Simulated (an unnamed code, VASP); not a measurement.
# Two plane-wave programs on InP

```xyz
2
Lattice="2.9393 2.9393 0.0000 -2.9393 2.9393 0.0000 0.0000 2.9393 2.9393" Properties=species:S:1:pos:R:3 pbc="T T T"
In    0.0000    0.0000    0.0000
P     1.4696    4.4089    1.4696
```

Alike in both runs: functional PBEsol; k mesh 12 × 12 × 12; occupations fermi-dirac, width 0.08 eV; no spin polarisation.

The unnamed code relaxed the structure, and its values are those at the end. VASP's run is a single point on that final structure, the one shown.

|  | VASP | unnamed code |
| --- | --- | --- |
| version | VASP 6.6.1 | unnamed code |
| potentials or method | VASP PAW PBE potentials, release 64 (In_d, P) | PAW with the unnamed code's default frozen-core files, scalar-relativistic |
| plane-wave cutoff (eV) | 520 | 420 |
| valence electrons in the cell | 18 | 18 |

```tsv
	VASP	unnamed code	unnamed code less VASP
pressure (GPa)	0.0	0.0	+0.02
```

VASP's potentials were made for PBE, not for PBEsol. The functional is the same, so the differences come from potentials, cutoffs and numerics.

Run times:

- unnamed code: 19 s of wall time on 1 thread of an Intel Xeon at 2.3 GHz, started by `dft run input.yaml --threads 1 --pin off --max-ram 3072MiB --backend cpu --events-out ev --progress --plain --runs-dir out`.

Each run was timed once on a host shared with other jobs, which can slow it. The unnamed code's time covers its whole relaxation, of 4 steps. The unnamed code was a development build. These times show the scale of the cost.
